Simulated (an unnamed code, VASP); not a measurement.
Two plane-wave programs on Ga4As3P

INCAR

```
ALGO = Normal
EDIFF = 1E-7
EDIFFG = -0.04
ENCUT = 600
GGA = PE
IBRION = 2
ISIF = 3
ISMEAR = 0
LASPH = True
LCHARG = False
LREAL = False
LWAVE = False
NELM = 100
NSW = 90
PREC = Accurate
SIGMA = 0.1
```

File KPOINTS:

```
k-points
0
Gamma
  4 4 2
```

Contents of POSCAR:

```
Ga4As3P
1.0
    3.8849205900      0.0000000000      0.0000000000
    0.0000000000      3.8849205900      0.0000000000
    0.0000000000      0.0000000000     10.9882147800
Ga P As
4 1 3
Direct
    0.5000000000      0.0000000000      0.8750000000
    0.0000000000      0.5000000000      0.1250000000
    0.5000000000      0.0000000000      0.3750000000
    0.0000000000      0.5000000000      0.6250000000
    0.0000000000      0.0000000000      0.0000000000
    0.5000000000      0.5000000000      0.2500000000
    0.0000000000      0.0000000000      0.5000000000
    0.5000000000      0.5000000000      0.7500000000
```

Input for the unnamed code:

```yaml
crystal:
  lattice:
    - [3.88492059, 0.0, 0.0]
    - [0.0, 3.88492059, 0.0]
    - [0.0, 0.0, 10.98821478]
  atoms:
    - { symbol: Ga, position: [0.5, 0.0, 0.875] }
    - { symbol: Ga, position: [0.0, 0.5, 0.125] }
    - { symbol: Ga, position: [0.5, 0.0, 0.375] }
    - { symbol: Ga, position: [0.0, 0.5, 0.625] }
    - { symbol: P, position: [0.0, 0.0, 0.0] }
    - { symbol: As, position: [0.5, 0.5, 0.25] }
    - { symbol: As, position: [0.0, 0.0, 0.5] }
    - { symbol: As, position: [0.5, 0.5, 0.75] }
basis:
  ecutwfc: 420
kpoints:
  mp_grid: { grid: [4, 4, 2] }
hamiltonian:
  xc: pbe
scf:
  occupations: { method: gaussian, width: 0.1 }
  lower_state_search: "off"
output:
  forces: true
  stress: true
  eigenvalues: true
relax:
  adjacent_minimum: "off"
  f_tol: 0.04
  max_steps: 70
  cell: { stress_tol: 0.4 }
```

Alike in both runs: task relaxation of cell and atoms; functional PBE; k mesh 4 × 4 × 2; occupations gaussian, width 0.1 eV; no spin polarisation.

|  | VASP | unnamed code |
| --- | --- | --- |
| version | VASP 6.6.1 | unnamed code |
| potentials or method | VASP PAW PBE potentials, release 64 (Ga_d, P, As) | scalar-relativistic, plane waves, PAW |
| plane-wave cutoff (eV) | 600 | 420 |
| valence electrons in the cell | 72 | 102 |

```csv
,VASP,unnamed code,unnamed code less VASP
"gap on the k mesh at the Fermi level, each at its own relaxed structure (eV)",0.43,0.47,+0.035
relaxed volume (Å³/atom),22.99,22.92,-0.070
relaxed length of the cell vector where the two differ most in proportion (Å),4.044,4.036,-0.0088
```

VASP's potentials hold 72 valence electrons a cell and the unnamed code's 102, so a difference there can come from the potentials and not from the codes.

Run times:

- unnamed code: 15 s of wall time on 1 thread of an AMD EPYC 9R45 (Zen 5), started by `dft run input.yaml --threads 1 --pin off --max-ram 2560MiB --backend cpu --events-out ev --progress --plain --runs-dir out`.

Each time is that of a single run on a host shared with other jobs, which can slow it. The unnamed code's time covers its whole relaxation, of 4 steps. The unnamed code was a development build.
